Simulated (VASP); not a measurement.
# TiO2 (P4_2/mnm) in VASP: single point with LDA

Aim: the single point of TiO2 with LDA.

Program: VASP 6.6.1. These are calculated values, not measurements. Logs are shortened: lines on timing, memory, paths and dates and some standing lists are left out, and cuts for length are marked.

**Experimental background.**

“Shallow Valence Band of Rutile GeO2 and P-type Doping”, 2020, arxiv:2011.08928 quotes, for a bulk crystal of TiO2 at 1.6 K: band gap 3.03 eV (direct).

The results are compared with them further down.

**1. The cell of the first run**

The structure is tetragonal, space group P4_2/mnm (No. 136). The conventional cell has a = 4.548 Å, b = 4.548 Å, c = 2.917 Å, α = 90.00°, β = 90.00°, γ = 90.00°. Ti (site symmetry mmm) has 6 O at 1.93 to 1.96 Å within 2.6 Å. Within 2.6 Å of O (site symmetry m2m) lie 3 Ti at 1.93 to 1.96 Å and 1 O at 2.52 Å.

**2. Single point, LDA**

INCAR

```
PREC = Accurate
ENCUT = 600
EDIFF = 1E-6
ISMEAR = 0
SIGMA = 0.02
LREAL = False
LASPH = True
NELM = 120
ALGO = Normal
ISIF = 2
LWAVE = False
LCHARG = True
LELF = True
LVHAR = True
NBANDS = 33
GGA_COMPAT = False
```

KPOINTS

```
regular mesh
0
Gamma
  6 6 10
```

POSCAR

```
TiO2
1.0
    4.5481625359      0.0000000000      0.0000000000
    0.0000000000      4.5481625359      0.0000000000
    0.0000000000      0.0000000000      2.9171278034
Ti O
2 4
Direct
    0.0000000000      0.0000000000      0.0000000000
    0.5000000000      0.5000000000      0.5000000000
    0.3039660876      0.3039660876      0.0000000000
    0.1960339124      0.8039660876      0.5000000000
    0.6960339124      0.6960339124      0.0000000000
    0.8039660876      0.1960339124      0.5000000000
```

Potentials or basis: VASP PAW LDA potentials, release 64 (Ti_sv, O).

Launch:

```console
$ cat potpaw_LDA.64/Ti_sv/POTCAR potpaw_LDA.64/O/POTCAR > POTCAR
$ mpirun -np 1 vasp_std > vasp.out
```

OUTCAR:

```text
PREC = Accurate
   ENCUT = 600
   EDIFF = 1E-6
   ISMEAR = 0
   LREAL = False
   LASPH = True
   NELM = 120
   ISIF = 2

 ion  position               nearest neighbor table
   1  0.000  0.000  0.000-   4 1.93   6 1.93   4 1.93   6 1.93   5 1.96   3 1.96
   2  0.500  0.500  0.500-   3 1.93   5 1.93   3 1.93   5 1.93   4 1.96   6 1.96
   3  0.304  0.304  0.000-   2 1.93   2 1.93   1 1.96
   4  0.196  0.804  0.500-   1 1.93   1 1.93   2 1.96
   5  0.696  0.696  0.000-   2 1.93   2 1.93   1 1.96
   6  0.804  0.196  0.500-   1 1.93   1 1.93   2 1.96

  LATTYP: Found a simple tetragonal cell.
 ALAT       =     4.5481625359
 C/A-ratio  =     0.6413860060

  Lattice vectors:

 A1 = (   4.5481625359,   0.0000000000,   0.0000000000)
 A2 = (   0.0000000000,   4.5481625359,   0.0000000000)
 A3 = (   0.0000000000,   0.0000000000,   2.9171278034)

Analysis of symmetry for initial positions (statically):
=====================================================================
 Subroutine PRICEL returns:
 Original cell was already a primitive cell.

 Routine SETGRP: Setting up the symmetry group for a
 simple tetragonal supercell.

 Subroutine GETGRP returns: Found 16 space group operations
 (whereof  8 operations were pure point group operations)
 out of a pool of 16 trial point group operations.

The static configuration has the point symmetry D_2h.
 The point group associated with its full space group is D_4h.

Analysis of symmetry for dynamics (positions and initial velocities):
=====================================================================
 Subroutine PRICEL returns:
 Original cell was already a primitive cell.

 Routine SETGRP: Setting up the symmetry group for a
 simple tetragonal supercell.

 Subroutine GETGRP returns: Found 16 space group operations
 (whereof  8 operations were pure point group operations)
 out of a pool of 16 trial point group operations.

The dynamic configuration has the point symmetry D_2h.
 The point group associated with its full space group is D_4h.

 Subroutine INISYM returns: Found 16 space group operations
 (whereof  8 operations are pure point group operations),
 and found     1 'primitive' translations

----------------------------------------------------------------------------------------

                                     Primitive cell

  volume of cell :      60.3431

  direct lattice vectors                    reciprocal lattice vectors
     4.548162536  0.000000000  0.000000000     0.219869011  0.000000000  0.000000000
     0.000000000  4.548162536  0.000000000     0.000000000  0.219869011  0.000000000
     0.000000000  0.000000000  2.917127803     0.000000000  0.000000000  0.342802944

  length of vectors
     4.548162536  4.548162536  2.917127803     0.219869011  0.219869011  0.342802944

  position of ions in fractional coordinates (direct lattice)
     0.000000000  0.000000000  0.000000000
     0.500000000  0.500000000  0.500000000
     0.303966088  0.303966088  0.000000000
     0.196033912  0.803966088  0.500000000
     0.696033912  0.696033912  0.000000000
     0.803966088  0.196033912  0.500000000

  ion indices of the primitive-cell ions
   primitive index   ion index
                 1           1
                 2           2
                 3           3
                 4           4
                 5           5
                 6           6

----------------------------------------------------------------------------------------

 KPOINTS: regular mesh

Automatic generation of k-mesh.
 Grid dimensions read from file:
 generate k-points for:    6    6   10

 Generating k-lattice:

  Cartesian coordinates                     Fractional coordinates (reciprocal lattice)
     0.036644835  0.000000000  0.000000000     0.166666667  0.000000000  0.000000000
     0.000000000  0.036644835  0.000000000     0.000000000  0.166666667  0.000000000
     0.000000000  0.000000000  0.034280294     0.000000000  0.000000000  0.100000000

  Length of vectors
     0.036644835  0.036644835  0.034280294

  Shift w.r.t. Gamma in fractional coordinates (k-lattice)
     0.000000000  0.000000000  0.000000000

 Subroutine IBZKPT returns following result:
 ===========================================

 Found     60 irreducible k-points:

 Following reciprocal coordinates:
            Coordinates               Weight
  0.000000  0.000000  0.000000      1.000000
  0.166667  0.000000  0.000000      4.000000
  0.333333  0.000000  0.000000      4.000000
  0.500000  0.000000  0.000000      2.000000
  0.166667  0.166667  0.000000      4.000000
  0.333333  0.166667  0.000000      8.000000
[... 16 lines left out ...]
  0.333333  0.000000  0.200000      8.000000
  0.500000  0.000000  0.200000      4.000000
 [... further k-points ...]
   k-points           NKPTS =     60   k-points in BZ     NKDIM =     60   number of bands    NBANDS=     33
   number of dos      NEDOS =    301   number of ions     NIONS =      6
   total plane-waves  NPLWV =  31104
   dimension x,y,z NGX =    36 NGY =   36 NGZ =   24
   dimension x,y,z NGXF=    72 NGYF=   72 NGZF=   48
   ions per type =               2   4
   NGX,Y,Z   is equivalent  to a cutoff of  13.16, 13.16, 13.68 a.u.
   NGXF,Y,Z  is equivalent  to a cutoff of  26.32, 26.32, 27.36 a.u.
 SYSTEM =  unknown system
   PREC   = accura    normal or accurate (medium, high low for compatibility)
   ISTART =      0    job   : 0-new  1-cont  2-samecut
   ICHARG =      2    charge: 1-file 2-atom 10-const
   ISPIN  =      1    spin polarized calculation?
   LNONCOLLINEAR =      F non collinear calculations
   LSORBIT =      F    spin-orbit coupling
   LASPH  =      T    aspherical Exc in radial PAW
   ENCUT  =  600.0 eV  44.10 Ry    6.64 a.u.   9.08  9.08  5.83*2*pi/ulx,y,z
   NELM   =    120;   NELMIN=  2; NELMDL= -5     # of ELM steps
   EDIFF  = 0.1E-05   stopping-criterion for ELM
   LREAL  =      F    real-space projection
   EDIFFG = 0.1E-04   stopping-criterion for IOM
   NSW    =      0    number of steps for IOM
   IBRION =     -1    ionic relax: 0-MD 1-quasi-New 2-CG
   NFREE  =      0    steps in history (QN), initial steepest desc. (CG)
   ISIF   =      2    stress and relaxation
   ISYM   =      2    0-nonsym 1-usesym 2-fastsym
   POTIM  = 0.5000    time-step for ionic-motion
   TEBEG  =    0.0;   TEEND  =   0.0 temperature during run
   PSTRESS=    0.0 pullay stress
   NELECT =      48.0000    total number of electrons
   NUPDOWN=      -1.0000    fix difference up-down
   EMIN   =  10.00;   EMAX   =-10.00  energy-range for DOS
   EFERMI =   0.00;   METHOD = LEGACY
   ISMEAR =     0;   SIGMA  =   0.02  broadening in eV -4-tet -1-fermi 0-gaus
   EFERMI_NEDOS =   21; number of points for ismear=-14 and -15
   IALGO  =     38    algorithm
   IMIX   =      4    mixing-type and parameters
     AMIX     =   0.40;   BMIX     =  1.00
     AMIX_MAG =   1.60;   BMIX_MAG =  1.00
  volume/ion in A,a.u.               =      10.06        67.87
  Fermi-wavevector in a.u.,A,eV,Ry     =   1.516862  2.866454 31.305246  2.300871
  Thomas-Fermi vector in A             =   2.626195
   LORBIT       =      0    0 simple, 1 ext, 2 COOP (PROOUT), +10 PAW based schemes
   GGA     = CA    functional components
   LHFCALC =     F    Hartree Fock is set to
   AEXX    =    0.0000 exact exchange contribution
   IVDW    =     0    specifies the selected vdW correction
   LEPSILON=     F    determine dielectric tensor
   LRPA    =     F    only Hartree local field effects (RPA)
 non-spin polarized calculation
 Gauss-broadening in eV      SIGMA  =   0.02
  energy-cutoff  :      600.00
  volume of cell :       60.34
 maximum number of plane-waves:      2040
   NGX = 19   NGY = 19   NGZ = 11

 number of electron      48.0000006 magnetization

 Free energy of the ion-electron system (eV)
  ---------------------------------------------------
  ext. energy  EPLUGINS =         0.00000000
  ---------------------------------------------------
  free energy    TOTEN  =       -58.78700607 eV

  energy without entropy =      -58.78700607  energy(sigma->0) =      -58.78700607

 E-fermi :   5.1414     XC(G=0): -12.1722

 val. band max:        4.9173523928   @ k =   0.0000   0.0000   0.0000
 cond. band min:       6.7474986362   @ k =   0.0000   0.0000   0.0000
 fundamental gap:      1.8301462435
 Fermi energy:         5.1413608452

 k-point     1 :       0.0000    0.0000    0.0000
  band No.  band energies     occupation
      1     -51.1597      2.00000
      2     -51.1376      2.00000
      3     -27.9064      2.00000
      4     -27.9064      2.00000
      5     -27.7103      2.00000
      6     -27.7103      2.00000
[... 25 lines left out ...]
     32      11.8174      0.00000
     33      11.8174      0.00000

 k-point     2 :       0.1667    0.0000    0.0000
  band No.  band energies     occupation
      1     -51.1582      2.00000
      2     -51.1390      2.00000
      3     -27.8956      2.00000
      4     -27.8944      2.00000
      5     -27.7237      2.00000
      6     -27.7225      2.00000
[... 25 lines left out ...]
     32      11.7146      0.00000
     33      11.7364      0.00000

 k-point     3 :       0.3333    0.0000    0.0000
  band No.  band energies     occupation
      1     -51.1541      2.00000
      2     -51.1431      2.00000
      3     -27.8661      2.00000
      4     -27.8629      2.00000
      5     -27.7582      2.00000
      6     -27.7549      2.00000
[... 25 lines left out ...]
     32      11.5086      0.00000
     33      11.5510      0.00000

 k-point     4 :       0.5000    0.0000    0.0000
  band No.  band energies     occupation
      1     -51.1486      2.00000
      2     -51.1486      2.00000
      3     -27.8375      2.00000
      4     -27.8375      2.00000
      5     -27.7850      2.00000
      6     -27.7850      2.00000
[... 25 lines left out ...]
     32      11.3206      0.00000
     33      11.4242      0.00000

 k-point     5 :       0.1667    0.1667    0.0000
  band No.  band energies     occupation
      1     -51.1569      2.00000
      2     -51.1403      2.00000
      3     -27.9105      2.00000
      4     -27.8612      2.00000
      5     -27.7591      2.00000
      6     -27.7078      2.00000
[... 604 lines left out ...]
 k-point    22 :       0.1667    0.0000    0.2000
  band No.  band energies     occupation
      1     -51.1386      2.00000
      2     -51.1230      2.00000
      3     -27.8720      2.00000
      4     -27.8502      2.00000
      5     -27.8292      2.00000
      6     -27.8272      2.00000
[... 25 lines left out ...]
     32      11.1063      0.00000
     33      11.3132      0.00000

 k-point    23 :       0.3333    0.0000    0.2000
  band No.  band energies     occupation
      1     -51.1353      2.00000
      2     -51.1263      2.00000
      3     -27.8750      2.00000
      4     -27.8514      2.00000
      5     -27.8160      2.00000
      6     -27.7995      2.00000
[... 25 lines left out ...]
     32      10.7015      0.00000
     33      11.3106      0.00000

 k-point    24 :       0.5000    0.0000    0.2000
  band No.  band energies     occupation
      1     -51.1308      2.00000
      2     -51.1308      2.00000
      3     -27.8659      2.00000
      4     -27.8659      2.00000
      5     -27.7902      2.00000
      6     -27.7902      2.00000
[... 25 lines left out ...]
     32      10.5210      0.00000
     33      11.7252      0.00000

 [... further k-points ...]

------------------------ aborting loop because EDIFF is reached ----------------------------------------

  FORCE on cell =-STRESS in cart. coord.  units (eV):
  Direction    XX          YY          ZZ          XY          YZ          ZX
  --------------------------------------------------------------------------------------
  -------------------------------------------------------------------------------------
  Total        0.3079953      0.3079953      0.4822721      0.0000000      0.0000000      0.0000000
  in kB        8.1776261      8.1776261     12.8048745      0.0000000      0.0000000      0.0000000
  external PRESSURE =       9.7200423 kB  Pullay stress =       0.0000000 kB

 VOLUME and BASIS-vectors are now :
 -----------------------------------------------------------------------------
  energy-cutoff  :      600.00
  volume of cell :       60.34
      direct lattice vectors                 reciprocal lattice vectors
     4.548162536  0.000000000  0.000000000     0.219869011  0.000000000  0.000000000
     0.000000000  4.548162536  0.000000000     0.000000000  0.219869011  0.000000000
     0.000000000  0.000000000  2.917127803     0.000000000  0.000000000  0.342802944

 POSITION                                       TOTAL-FORCE (eV/Angst)
 -----------------------------------------------------------------------------------
      0.00000      0.00000      0.00000         0.000000      0.000000      0.000000
      2.27408      2.27408      1.45856         0.000000      0.000000      0.000000
      1.38249      1.38249      0.00000        -0.025328     -0.025328     -0.000000
      0.89159      3.65657      1.45856         0.025328     -0.025328      0.000000
      3.16568      3.16568      0.00000         0.025328      0.025328      0.000000
      3.65657      0.89159      1.45856        -0.025328      0.025328      0.000000
 -----------------------------------------------------------------------------------
    total drift:                                0.000000      0.000000      0.000000

  FREE ENERGIE OF THE ION-ELECTRON SYSTEM (eV)
  ---------------------------------------------------
  free  energy   TOTEN  =       -58.7870060677 eV

  energy  without entropy=      -58.7870060677  energy(sigma->0) =      -58.78700607
```

Wall time 2.2 min (1 thread of Intel Xeon 8481C, shared host); peak memory 0.23 GiB.

Results:

```
Free energy            : -58.7870 eV
Pressure               : 1.0 GPa
Largest force          : 0.036 eV/Å
Band gap on the k mesh : 1.83 eV
```

Forces on the atoms (eV/Å):
```
Ti   0.000  0.000  0.000
Ti   0.000  0.000  0.000
O   -0.025 -0.025  0.000
O    0.025 -0.025  0.000
O    0.025  0.025  0.000
O   -0.025  0.025  0.000
```

Levels at points of the mesh, in eV from the valence-band top:
| k point | band 22 | band 23 | band 24 | band 25 | band 26 | band 27 |
| --- | --- | --- | --- | --- | --- | --- |
| (0.00, 0.00, 0.00) | -0.47 | -0.47 | 0.00 | 1.83 | 2.12 | 2.42 |
| (0.50, 0.00, 0.00) | -1.69 | -0.79 | -0.79 | 2.55 | 2.55 | 3.11 |
| (0.50, 0.50, 0.00) | -1.31 | -1.11 | -1.11 | 1.87 | 1.87 | 2.56 |
| (0.00, 0.00, 0.50) | -2.58 | -1.47 | -1.47 | 3.05 | 3.05 | 3.29 |
| (0.50, 0.00, 0.50) | -2.15 | -1.11 | -1.11 | 1.87 | 1.87 | 3.31 |
| (0.50, 0.50, 0.50) | -1.39 | -0.68 | -0.68 | 2.63 | 2.63 | 3.25 |

**3. Against experiment**

Step 2. A measured gap of TiO2 is 3.03 eV (direct; 1.6 K; quoted in “Shallow Valence Band of Rutile GeO2 and P-type Doping”, 2020, arxiv:2011.08928); the calculated 1.83 eV misses it by -1.20 eV. 2 values of this kind are on record in papers (3.03 to 3.05 eV); this one was drawn at random among those near their median. The value is that of LDA on a finite k mesh, which can miss the band edges, without temperature or zero-point motion. Semilocal functionals fall short of measured gaps as a rule.
